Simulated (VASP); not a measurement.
# LiNbO3 (R-3) in VASP: notebook

LiNbO3 is run at these levels: LDA; tasks: single point.

Program: VASP 6.6.1. These are calculated values, not measurements. Logs are shortened: lines on timing, memory, paths and dates and some standing lists are left out, and cuts for length are marked.

### Step 1. The cell of the first run

The structure is trigonal, space group R-3 (No. 148). Conventional cell: a = 5.146 Å, b = 5.146 Å, c = 32.219 Å, α = 90.00°, β = 90.00°, γ = 120.00°. Li (site symmetry 3) has 6 O at 2.10 to 2.19 Å within 2.8 Å. Li (site symmetry 3) has 6 O at 2.10 to 2.19 Å within 2.8 Å. Nb (site symmetry 3) has 6 O at 1.88 to 2.10 Å within 2.5 Å. Nb (site symmetry 3) has 3 O at 1.88 Å within 2.5 Å. Within 2.5 Å of O (site symmetry 1) lie 1 Nb at 1.88 Å and 2 Li at 2.10 to 2.19 Å. Within 2.7 Å of O (site symmetry 1) lie 2 Nb at 1.88 to 2.10 Å and 2 Li at 2.10 to 2.19 Å and 3 O at 2.58 to 2.70 Å.

### Step 2. Single point, LDA (the distance across one plane changed)

INCAR reads:

```
ALGO = Normal
EDIFF = 1E-6
ENCUT = 520
ISIF = 2
ISMEAR = 0
ISYM = 0
LASPH = True
LCHARG = True
LELF = True
LREAL = Auto
LVHAR = True
LWAVE = False
NBANDS = 84
NELM = 100
PREC = Accurate
SIGMA = 0.05
```

KPOINTS reads:

```
k-points
0
Gamma
  5 5 3
```

POSCAR reads:

```
LiNbO3
1.0
   -5.1456823027      0.0000000000      0.0000000000
   -2.5728411514     -4.4562915940      0.0000000000
   -2.5728411514     -1.4854305313     10.7395853001
Li Nb O
4 4 12
Direct
    0.3581929685      0.3581929685      0.6754210946
    0.8349146022      0.8349146022      0.2452561933
    0.1883637640      0.1883637640      0.1849087079
    0.7116421303      0.7116421303      0.6150736092
    0.4496452841      0.4496452841      0.4010641478
    0.9729236503      0.9729236503      0.8312290490
    0.0969114484      0.0969114484      0.4592656547
    0.5736330822      0.5736330822      0.0291007535
    0.5935953751      0.8572057729      0.1017914568
    0.1168737414      0.3804841392      0.5319563580
    0.1974073952      0.5935953751      0.1017914568
    0.7206857615      0.1168737414      0.5319563580
    0.8572057729      0.1974073952      0.1017914568
    0.3804841392      0.7206857615      0.5319563580
    0.9529613574      0.6893509596      0.7585383457
    0.4296829911      0.1660725933      0.3283734445
    0.3491493373      0.9529613574      0.7585383457
    0.8258709710      0.4296829911      0.3283734445
    0.6893509596      0.3491493373      0.7585383457
    0.1660725933      0.8258709710      0.3283734445
```

Potentials or basis: VASP PAW LDA potentials, release 64 (Li_sv, Nb_sv, O).

Launch:

```bash
$ cat potpaw_LDA.64/Li_sv/POTCAR potpaw_LDA.64/Nb_sv/POTCAR potpaw_LDA.64/O/POTCAR > POTCAR
$ mpirun -np 1 vasp_std > vasp.out
```

OUTCAR:

```text
EDIFF = 1E-6
   ENCUT = 520
   ISIF = 2
   ISMEAR = 0
   ISYM = 0
   LASPH = True
   LREAL = Auto
   NELM = 100
   PREC = Accurate

 ion  position               nearest neighbor table
   1  0.358  0.358  0.675-  19 2.10  15 2.10  17 2.10  12 2.19  10 2.19  14 2.19
   2  0.835  0.835  0.245-  20 2.10  16 2.10  18 2.10   9 2.19  11 2.19  13 2.19
   3  0.188  0.188  0.185-  13 2.10   9 2.10  11 2.10  18 2.19  16 2.19  20 2.19
   4  0.712  0.712  0.615-  14 2.10  10 2.10  12 2.10  15 2.19  17 2.19  19 2.19
   5  0.450  0.450  0.401-  18 1.88  20 1.88  16 1.88  10 2.10  12 2.10  14 2.10   7 3.04   7 3.04
                             7 3.04
   6  0.973  0.973  0.831-  15 1.88  19 1.88  17 1.88
   7  0.097  0.097  0.459-  12 1.88  14 1.88  10 1.88  16 2.10  18 2.10  20 2.10   5 3.04   5 3.04
                             5 3.04
   8  0.574  0.574  0.029-   9 1.88  13 1.88  11 1.88
   9  0.594  0.857  0.102-   8 1.88   3 2.10   2 2.19
  10  0.117  0.380  0.532-   7 1.88   4 2.10   5 2.10   1 2.19
  11  0.197  0.594  0.102-   8 1.88   3 2.10   2 2.19
  12  0.721  0.117  0.532-   7 1.88   4 2.10   5 2.10   1 2.19
  13  0.857  0.197  0.102-   8 1.88   3 2.10   2 2.19
  14  0.380  0.721  0.532-   7 1.88   4 2.10   5 2.10   1 2.19
  15  0.953  0.689  0.759-   6 1.88   1 2.10   4 2.19
  16  0.430  0.166  0.328-   5 1.88   2 2.10   7 2.10   3 2.19
  17  0.349  0.953  0.759-   6 1.88   1 2.10   4 2.19
  18  0.826  0.430  0.328-   5 1.88   2 2.10   7 2.10   3 2.19
  19  0.689  0.349  0.759-   6 1.88   1 2.10   4 2.19
  20  0.166  0.826  0.328-   5 1.88   2 2.10   7 2.10   3 2.19

IMPORTANT INFORMATION: All symmetrisations will be switched off!
NOSYMM: (Re-)initialisation of all symmetry stuff for point group C_1.

----------------------------------------------------------------------------------------

                                     Primitive cell

  volume of cell :     246.2658

  direct lattice vectors                    reciprocal lattice vectors
    -5.145682303  0.000000000  0.000000000    -0.194337688  0.112200916 -0.031037822
    -2.572841151 -4.456291594  0.000000000     0.000000000 -0.224401833 -0.031037822
    -2.572841151 -1.485430531 10.739585300     0.000000000  0.000000000  0.093113465

  length of vectors
     5.145682303  5.145682303 11.142921873     0.226538140  0.226538140  0.093113465

  position of ions in fractional coordinates (direct lattice)
     0.358192968  0.358192968  0.675421095
     0.834914602  0.834914602  0.245256193
     0.188363764  0.188363764  0.184908708
     0.711642130  0.711642130  0.615073609
     0.449645284  0.449645284  0.401064148
     0.972923650  0.972923650  0.831229049
[... 12 lines left out ...]
     0.689350960  0.349149337  0.758538346
     0.166072593  0.825870971  0.328373445

  ion indices of the primitive-cell ions
   primitive index   ion index
                 1           1
                 2           2
                 3           3
                 4           4
                 5           5
                 6           6
[... 12 lines left out ...]
                19          19
                20          20

----------------------------------------------------------------------------------------

 KPOINTS: k-points

Automatic generation of k-mesh.
 Grid dimensions read from file:
 generate k-points for:    5    5    3

 Generating k-lattice:

  Cartesian coordinates                     Fractional coordinates (reciprocal lattice)
    -0.038867538  0.022440183 -0.006207564     0.200000000  0.000000000  0.000000000
     0.000000000 -0.044880367 -0.006207564     0.000000000  0.200000000  0.000000000
     0.000000000  0.000000000  0.031037822     0.000000000  0.000000000  0.333333333

  Length of vectors
     0.045307628  0.045307628  0.031037822

  Shift w.r.t. Gamma in fractional coordinates (k-lattice)
     0.000000000  0.000000000  0.000000000

 -----------------------------------------------------------------------------
|                                                                             |
|           W    W    AA    RRRRR   N    N  II  N    N   GGGG   !!!           |
|           W    W   A  A   R    R  NN   N  II  NN   N  G    G  !!!           |
|           W    W  A    A  R    R  N N  N  II  N N  N  G       !!!           |
|           W WW W  AAAAAA  RRRRR   N  N N  II  N  N N  G  GGG   !            |
|           WW  WW  A    A  R   R   N   NN  II  N   NN  G    G                |
|           W    W  A    A  R    R  N    N  II  N    N   GGGG   !!!           |
|                                                                             |
|     Your reciprocal lattice and k-lattice belong to different lattice       |
|     classes:                                                                |
|                                                                             |
|        The reciprocal lattice is rhombohedral (trigonal),                   |
|        whereas your k-lattice is base-centered monoclinic.                  |
|                                                                             |
|     Results are often still useful ...                                      |
|                                                                             |
 -----------------------------------------------------------------------------

 WARNING: IBZKPT: internal override: KBLOWUP is changed to .FALSE.
      ... skipping the blow-up phase ...

 Subroutine IBZKPT returns following result:
 ===========================================

 Found     38 irreducible k-points:

 Following reciprocal coordinates:
            Coordinates               Weight
  0.000000  0.000000  0.000000      1.000000
  0.200000  0.000000  0.000000      2.000000
  0.400000 -0.000000 -0.000000      2.000000
  0.000000  0.200000 -0.000000      2.000000
  0.200000  0.200000 -0.000000      2.000000
  0.400000  0.200000 -0.000000      2.000000
[... 16 lines left out ...]
 -0.200000  0.200000  0.333333      2.000000
  0.000000  0.400000  0.333333      2.000000
 [... further k-points ...]
   k-points           NKPTS =     38   k-points in BZ     NKDIM =     38   number of bands    NBANDS=     84
   number of dos      NEDOS =    301   number of ions     NIONS =     20
   total plane-waves  NPLWV = 134400
   dimension x,y,z NGX =    40 NGY =   40 NGZ =   84
   dimension x,y,z NGXF=    80 NGYF=   80 NGZF=  168
   ions per type =               4   4  12
   NGX,Y,Z   is equivalent  to a cutoff of  12.92, 12.92, 12.53 a.u.
   NGXF,Y,Z  is equivalent  to a cutoff of  25.85, 25.85, 25.06 a.u.
 SYSTEM =  unknown system
   PREC   = accura    normal or accurate (medium, high low for compatibility)
   ISTART =      0    job   : 0-new  1-cont  2-samecut
   ICHARG =      2    charge: 1-file 2-atom 10-const
   ISPIN  =      1    spin polarized calculation?
   LNONCOLLINEAR =      F non collinear calculations
   LSORBIT =      F    spin-orbit coupling
   LASPH  =      T    aspherical Exc in radial PAW
   ENCUT  =  520.0 eV  38.22 Ry    6.18 a.u.   9.57  9.57 20.72*2*pi/ulx,y,z
   NELM   =    100;   NELMIN=  2; NELMDL= -5     # of ELM steps
   EDIFF  = 0.1E-05   stopping-criterion for ELM
   LREAL  =      T    real-space projection
   EDIFFG = 0.1E-04   stopping-criterion for IOM
   NSW    =      0    number of steps for IOM
   IBRION =     -1    ionic relax: 0-MD 1-quasi-New 2-CG
   NFREE  =      0    steps in history (QN), initial steepest desc. (CG)
   ISIF   =      2    stress and relaxation
   ISYM   =      0    0-nonsym 1-usesym 2-fastsym
   POTIM  = 0.5000    time-step for ionic-motion
   TEBEG  =    0.0;   TEEND  =   0.0 temperature during run
   PSTRESS=    0.0 pullay stress
   NELECT =     136.0000    total number of electrons
   NUPDOWN=      -1.0000    fix difference up-down
   EMIN   =  10.00;   EMAX   =-10.00  energy-range for DOS
   EFERMI =   0.00;   METHOD = LEGACY
   ISMEAR =     0;   SIGMA  =   0.05  broadening in eV -4-tet -1-fermi 0-gaus
   EFERMI_NEDOS =   21; number of points for ismear=-14 and -15
   IALGO  =     38    algorithm
   IMIX   =      4    mixing-type and parameters
     AMIX     =   0.40;   BMIX     =  1.00
     AMIX_MAG =   1.60;   BMIX_MAG =  1.00
  volume/ion in A,a.u.               =      12.31        83.09
  Fermi-wavevector in a.u.,A,eV,Ry     =   1.343135  2.538158 24.545080  1.804013
  Thomas-Fermi vector in A             =   2.471233
   LORBIT       =      0    0 simple, 1 ext, 2 COOP (PROOUT), +10 PAW based schemes
   GGA     = CA    functional components
   LHFCALC =     F    Hartree Fock is set to
   AEXX    =    0.0000 exact exchange contribution
   IVDW    =     0    specifies the selected vdW correction
   LEPSILON=     F    determine dielectric tensor
   LRPA    =     F    only Hartree local field effects (RPA)
 non-spin polarized calculation
 Gauss-broadening in eV      SIGMA  =   0.05
  energy-cutoff  :      520.00
  volume of cell :      246.27
 maximum number of plane-waves:      6699
 NGX is ok and might be reduce to    40
   NGX = 19   NGY = 19   NGZ = 41

 number of electron     135.9999984 magnetization

 Free energy of the ion-electron system (eV)
  ---------------------------------------------------
  ext. energy  EPLUGINS =         0.00000000
  ---------------------------------------------------
  free energy    TOTEN  =      -166.77468993 eV

  energy without entropy =     -166.77468993  energy(sigma->0) =     -166.77468993

 E-fermi :   2.3115     XC(G=0): -10.5277

 val. band max:        2.0941876032   @ k =  -0.2000   0.4000  -0.0000
 cond. band min:       3.6769715039   @ k =   0.0000   0.0000   0.0000
 fundamental gap:      1.5827839007
 Fermi energy:         2.3114750356

 k-point     1 :       0.0000    0.0000    0.0000
  band No.  band energies     occupation
      1     -52.0940      2.00000
      2     -52.0871      2.00000
      3     -51.5953      2.00000
      4     -51.4928      2.00000
      5     -39.1156      2.00000
      6     -39.1155      2.00000
[... 72 lines left out ...]
     79       7.0252      0.00000
[... 1908 lines left out ...]
     79       7.1605      0.00000
     80       7.2060      0.00000

 [... further k-points ...]

 [bands above 80 left out]

------------------------ aborting loop because EDIFF is reached ----------------------------------------

  FORCE on cell =-STRESS in cart. coord.  units (eV):
  Direction    XX          YY          ZZ          XY          YZ          ZX
  --------------------------------------------------------------------------------------
  -------------------------------------------------------------------------------------
  Total      -14.0749858    -14.0716731    -19.3495061      0.0032316     -0.0026702      0.0000418
  in kB      -91.5702637    -91.5487119   -125.8856960      0.0210243     -0.0173717      0.0002723
  external PRESSURE =    -103.0015572 kB  Pullay stress =       0.0000000 kB

 VOLUME and BASIS-vectors are now :
 -----------------------------------------------------------------------------
  energy-cutoff  :      520.00
  volume of cell :      246.27
      direct lattice vectors                 reciprocal lattice vectors
    -5.145682303  0.000000000  0.000000000    -0.194337688  0.112200916 -0.031037822
    -2.572841151 -4.456291594  0.000000000     0.000000000 -0.224401833 -0.031037822
    -2.572841151 -1.485430531 10.739585300     0.000000000  0.000000000  0.093113465

 POSITION                                       TOTAL-FORCE (eV/Angst)
 -----------------------------------------------------------------------------------
     -4.50247     -2.59950      7.25374        -0.001779     -0.000756      0.021549
     -7.07531     -4.08493      2.63395         0.001229      0.001014     -0.475867
     -1.92963     -1.11407      1.98584        -0.000621     -0.000269     -0.021071
     -7.07531     -4.08493      6.60564        -0.000557     -0.000194      0.478486
     -4.50247     -2.59950      4.30726        -0.001289     -0.000842      0.015077
     -9.64815     -5.57036      8.92706        -0.000673     -0.000105     -3.146963
[... 12 lines left out ...]
     -6.39709     -2.68267      8.14639        -0.759210      2.620111      2.018237
     -3.82424     -4.16810      3.52659         0.012670     -0.047156     -0.022212
 -----------------------------------------------------------------------------------
    total drift:                                0.000960      0.001165      0.018499

  FREE ENERGIE OF THE ION-ELECTRON SYSTEM (eV)
  ---------------------------------------------------
  free  energy   TOTEN  =      -166.7746899319 eV

  energy  without entropy=     -166.7746899319  energy(sigma->0) =     -166.77468993
```

It took 60 min on 1 thread of Intel Xeon 8259CL, shared host; peak memory 0.6 GiB.

Results:

```yaml
Free_energy: -166.7747 eV
Largest_force: 3.396 eV/Å
Band_gap_on_the_k_mesh: 1.58 eV (least direct gap 1.82 eV)
```

Forces in eV/Å, atoms in the order of the input:
```
Li  -0.002 -0.001  0.022
Li   0.001  0.001 -0.476
Li  -0.001  0.000 -0.021
Li  -0.001  0.000  0.478
Nb  -0.001 -0.001  0.015
Nb  -0.001  0.000 -3.147
Nb   0.000  0.001 -0.017
Nb   0.002  0.001  3.144
O    1.888  1.968 -2.020
O   -0.035 -0.036  0.024
O   -2.645  0.655 -2.016
O    0.049 -0.015  0.021
O    0.758 -2.622 -2.020
O   -0.014  0.049  0.022
O   -1.888 -1.968  2.021
O    0.040  0.035 -0.022
O    2.648 -0.654  2.018
O   -0.052  0.014 -0.023
O   -0.759  2.620  2.018
O    0.013 -0.047 -0.022
```

Caveat: the cell differs from its parent crystal (the distance across one plane changed); the cutoff is under 1.25 times the usual one of these potentials, so pressure, stress and relaxed cells hold a basis-set (Pulay) error; an odd mesh through Γ misses points on the zone boundary, where band edges can lie; forces of over 1 eV/Å act on the atoms, so gaps and moduli don't describe the material at rest.

(Continued in part 2 of 2.)
